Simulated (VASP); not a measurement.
Set up this calculation in VASP 6.6.1, as the native input.

```yaml
Task: single point
Functional: PBE
Potentials_or_basis: VASP PAW PBE potentials, release 64 (Ca_sv, Ni, N)
Cutoff: 520 eV
k_mesh: 5 × 5 × 3
Occupations: fermi-dirac, width 0.0869 eV
Spin: no spin polarisation
Dipole_correction: no
Further_INCAR_settings: ALGO = Normal; EDIFF = 1e-06; NBANDS = 40
```

The structure of CaNiN2 lies in POSCAR:

```
CaNiN2
1.0
    3.8136340000      0.0000000000      0.0000000000
    0.0000000000      3.5003280100      0.0000000000
    0.0000000000      0.0000000000      7.3066967500
Ca Ni N
2 2 4
Direct
    0.2500000000      0.7500000000      0.8490000000
    0.7500000000      0.2500000000      0.1510000000
    0.2500000000      0.7500000000      0.4140000000
    0.7500000000      0.2500000000      0.5860000000
    0.2500000000      0.2500000000      0.5255000000
    0.7500000000      0.7500000000      0.4745000000
    0.2500000000      0.7500000000      0.1632000000
    0.7500000000      0.2500000000      0.8368000000
```

The input as run:

INCAR

```
SYSTEM = CaNiN2
PREC = Accurate
ENCUT = 520
EDIFF = 1E-6
ISMEAR = -1
SIGMA = 0.0869
LREAL = .False.
LASPH = .True.
NELM = 100
ALGO = Normal
ISIF = 2
LWAVE = .False.
LCHARG = .False.
GGA = PE
NBANDS = 40
```

KPOINTS

```
Automatic mesh
0
Gamma
  5 5 3
  0 0 0
```

Potentials or basis: VASP PAW PBE potentials, release 64 (Ca_sv, Ni, N).

Run with:

```bash
$ cat potpaw_PBE.64/Ca_sv/POTCAR potpaw_PBE.64/Ni/POTCAR potpaw_PBE.64/N/POTCAR > POTCAR
$ mpirun -np 1 vasp_std > vasp.out
```

Results of the run:

| Quantity | Value |
| --- | --- |
| Pressure | 0.0 GPa |
| Largest force | 0.958 eV/Å |
| Band gap on the k mesh | zero (bands 30 and 31 overlap by 0.91 eV) |

Caveat: the run has no spin polarisation.

Wall time 100 s on 1 thread of Intel(R) Xeon(R) Platinum 8488C (Sapphire Rapids), with other jobs on the host, peak memory 0.22 GiB.
